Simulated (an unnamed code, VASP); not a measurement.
# CdS: VASP beside the unnamed code

```xyz
2
Lattice="0.0000 2.9165 2.9165 2.9165 0.0000 2.9165 2.9165 2.9165 0.0000" Properties=species:S:1:pos:R:3 pbc="T T T"
Cd    0.0000    0.0000    0.0000
S     4.3748    4.3748    4.3748
```

Alike in both runs: task relaxation of cell and atoms; functional revPBE; dispersion D4; k mesh 8 × 8 × 8; occupations fermi-dirac, width 0.05 eV; no spin polarisation.

```csv
,VASP,unnamed code
version,VASP 6.6.1,unnamed code
potentials or method,"VASP PAW PBE potentials, release 64 (Cd, S), cutoff 600 eV","all-electron LAPW, scalar-relativistic"
```

The unnamed code gave:

```
relaxed volume (Å³/atom)                                                      : 24.98
relaxed length of the cell vector where the two differ most in proportion (Å) : 4.134
```

Which values does VASP return?

Relaxed volume (Å³/atom): 25.10; relaxed length of the cell vector where the two differ most in proportion (Å): 4.141.

VASP's potentials were made for PBE, not for revPBE. The unnamed code ran all-electron here, and VASP with PAW potentials.

Cost of the runs:

|  | VASP | unnamed code |
| --- | --- | --- |
| wall time | not given | 17 s |
| run on | 1 core | 1 thread |
| processor | Intel Xeon Platinum 8375C (Ice Lake) | Arm Neoverse V2 |
| launch command | `mpirun -np 1 vasp_std > vasp.out` | `dft run input.yaml --threads 1 --pin off --max-ram 3072MiB --backend cpu --events-out ev --progress --plain --runs-dir out` |

Each time is that of a single run on a shared host, so it is rough. The unnamed code's time covers its whole relaxation, of 3 steps. The unnamed code was a development build.
